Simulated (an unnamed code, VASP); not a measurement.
## Two plane-wave programs on BaTiO3

INCAR

```
PREC = Accurate
ENCUT = 1340
EDIFF = 1E-6
ISMEAR = 0
SIGMA = 0.05
LREAL = False
LASPH = True
NELM = 120
ALGO = Normal
ISIF = 2
LWAVE = False
LCHARG = False
GGA = PE
NBANDS = 28
GGA_COMPAT = False
```

File KPOINTS:

```
regular mesh
0
Gamma
  8 8 8
```

The input POSCAR:

```
BaTiO3
1.0
    3.8584625870      0.0000000000      0.0000000000
    0.0000000000      3.8584625870      0.0000000000
    0.0000000000      0.0000000000      4.0192813204
Ba Ti O
1 1 3
Direct
    0.0000000000      0.0000000000      0.0000000000
    0.5000000000      0.5000000000      0.5000000000
    0.5000000000      0.5000000000      0.0000000000
    0.5000000000      0.0000000000      0.5000000000
    0.0000000000      0.5000000000      0.5000000000
```

Input for the unnamed code:

```yaml
crystal:
  lattice:
    - [3.858462587, 0.0, 0.0]
    - [0.0, 3.858462587, 0.0]
    - [0.0, 0.0, 4.0192813204]
  atoms:
    - { symbol: Ba, position: [0.0, 0.0, 0.0] }
    - { symbol: Ti, position: [0.5, 0.5, 0.5] }
    - { symbol: O, position: [0.5, 0.5, 0.0] }
    - { symbol: O, position: [0.5, 0.0, 0.5] }
    - { symbol: O, position: [0.0, 0.5, 0.5] }
basis:
  ecutwfc: 420
kpoints:
  mp_grid: { grid: [8, 8, 8] }
hamiltonian:
  xc: pbe
scf:
  occupations: { method: gaussian, width: 0.05 }
output:
  forces: true
  stress: true
  eigenvalues: true
```

Change from the starting cell: strain -0.040 along x and y, +0.000 along z, atoms carried along.

Alike in both runs: task single point; functional PBE; k mesh 8 × 8 × 8; occupations gaussian, width 0.05 eV; no spin polarisation.

|  | VASP | unnamed code |
| --- | --- | --- |
| version | VASP 6.6.1 | unnamed code |
| potentials or method | VASP PAW PBE potentials, release 64 (Ba_sv, Ti_sv, O_h) | scalar-relativistic, plane waves, PAW |
| plane-wave cutoff (eV) | 1340 | 420 |
| valence electrons in the cell | 40 | 40 |

VASP gave:

```
gap on the k mesh at the Fermi level (eV)                     : 1.79
least direct gap on the mesh (eV)                             : 1.91
pressure (GPa)                                                : 18.6
traceless stress, the component that is largest in VASP (GPa) : -7.04
```

Question: Which values does the unnamed code return?

Answer: gap on the k mesh at the Fermi level (eV): 1.86; least direct gap on the mesh (eV): 1.94; pressure (GPa): 16.5; traceless stress, the component that is largest in VASP (GPa): -6.83.

With one functional, cell and mesh, what is left measures potentials, basis and numerics.

Spin-orbit coupling is off throughout.

Time and hardware:

|  | unnamed code | VASP |
| --- | --- | --- |
| wall time | 3.5 s | not given |
| run on | 2 threads | 1 core |
| processor | Intel Xeon Platinum 8259CL (Skylake/Cascade Lake) | Intel Xeon Platinum 8488C (Sapphire Rapids) |
| launch command | `dft run input.yaml --threads 2 --pin off --max-ram 5120MiB --backend cpu --events-out ev --progress --plain --runs-dir out` | `mpirun -np 1 vasp_std > vasp.out` |

Each time is that of a single run on a host shared with other jobs, which can slow it. A run may also have computed things that aren't shown. The unnamed code was a development build.
